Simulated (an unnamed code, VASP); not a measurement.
Given: the input of a run of VASP 6.6.1 on NaLaMnMoO6.

INCAR

```
ALGO = Normal
EDIFF = 1E-6
ENCUT = 520
GGA = PE
ISIF = 2
ISMEAR = -1
ISPIN = 2
LASPH = T
LCHARG = F
LMAXMIX = 6
LORBIT = 11
LREAL = F
LWAVE = F
MAGMOM = 0 0 4 1 0 0 0 0 0 0
NBANDS = 56
NELM = 150
PREC = Accurate
SIGMA = 0.05
```

Contents of KPOINTS:

```
k-points
0
Gamma
  6 6 6
```

Contents of POSCAR:

```
NaLaMnMoO6
1.0
    0.0000000000      3.8366657961      3.8366657961
    3.8366657961      0.0000000000      3.8366657961
    3.8366657961      3.8366657961      0.0000000000
Na La Mn Mo O
1 1 1 1 6
Direct
    0.2500000000      0.2500000000      0.2500000000
    0.7500000000      0.7500000000      0.7500000000
    0.5000000000      0.5000000000      0.5000000000
    0.0000000000      0.0000000000      0.0000000000
    0.7466200000      0.2533800000      0.2533800000
    0.2533800000      0.2533800000      0.7466200000
    0.2533800000      0.7466200000      0.2533800000
    0.7466200000      0.2533800000      0.7466200000
    0.7466200000      0.7466200000      0.2533800000
    0.2533800000      0.7466200000      0.7466200000
```

Potentials or basis: VASP PAW PBE potentials, release 64 (Na_pv, La, Mn_pv, Mo_sv, O).

Command:

```sh
$ cat potpaw_PBE.64/Na_pv/POTCAR potpaw_PBE.64/La/POTCAR potpaw_PBE.64/Mn_pv/POTCAR potpaw_PBE.64/Mo_sv/POTCAR potpaw_PBE.64/O/POTCAR > POTCAR
$ mpirun -np 1 vasp_std > vasp.out
```

Problem. Translate it to the unnamed code. Potentials there: unnamed-code PAW.

Solution. As run (the cutoff follows the program's own potentials):

input.yaml

```yaml
crystal:
  lattice:
    - [0.0, 3.8366657961, 3.8366657961]
    - [3.8366657961, 0.0, 3.8366657961]
    - [3.8366657961, 3.8366657961, 0.0]
  atoms:
    - { symbol: Na, position: [0.25, 0.25, 0.25] }
    - { symbol: La, position: [0.75, 0.75, 0.75] }
    - { symbol: Mn, position: [0.5, 0.5, 0.5], spin: 4.0 }
    - { symbol: Mo, position: [0.0, 0.0, 0.0], spin: 1.0 }
    - { symbol: O, position: [0.74662, 0.25338, 0.25338] }
    - { symbol: O, position: [0.25338, 0.25338, 0.74662] }
    - { symbol: O, position: [0.25338, 0.74662, 0.25338] }
    - { symbol: O, position: [0.74662, 0.25338, 0.74662] }
    - { symbol: O, position: [0.74662, 0.74662, 0.25338] }
    - { symbol: O, position: [0.25338, 0.74662, 0.74662] }
hamiltonian:
  xc: pbe
  pseudopotentials: { kind: paw }
magnetization:
  spin_polarized: true
kpoints:
  mp_grid: { grid: [6, 6, 6] }
scf:
  occupations: { method: fermi_dirac, width: 0.05 }
output:
  forces: true
  stress: true
  eigenvalues: true
```

Potentials or basis: unnamed-code PAW.

The run is started by

```bash
$ dft run input.yaml --threads 8 --pin off --max-ram 20480MiB --backend cpu --events-out ev --progress --plain --runs-dir out
```

Both were run:

|  | VASP | unnamed code | unnamed code less VASP |
| --- | --- | --- | --- |
| gap on the k mesh at the Fermi level (eV) | none | none | - |
| pressure (GPa) | 4.3 | 4.0 | -0.25 |
| rms of the force components (eV/Å) | 0.013 | 0.035 | +0.0225 |
| net moment per atom (μB) | 0.11 | 0.11 | 0.000 |
| size of the moment on the site where the two differ most (μB) | 0.74 | 0.47 | -0.274 |

Site moments also hang on the region over which each program counts them. Atom by atom the forces differ by 0.022 eV/Å (rms over components). A gap of «none» marks a metal or a gap that the smearing closes. VASP's potentials hold 81 valence electrons a cell and the unnamed code's 85, so a difference there can come from the potentials and not from the codes.

Neither program's run includes spin-orbit coupling.

Time and hardware:

|  | VASP | unnamed code |
| --- | --- | --- |
| wall time | not given | 6.2 s |
| run on | 1 core | 8 threads |
| processor | Intel Xeon 6975P-C (Granite Rapids) | Arm Neoverse V1 |
| launch command | `mpirun -np 1 vasp_std > vasp.out` | `dft run input.yaml --threads 8 --pin off --max-ram 20480MiB --backend cpu --events-out ev --progress --plain --runs-dir out` |

Each run was timed once on a host shared with other jobs, which can slow it. A run may also have computed things that aren't shown. The unnamed code was a development build. These times show the scale of the cost.
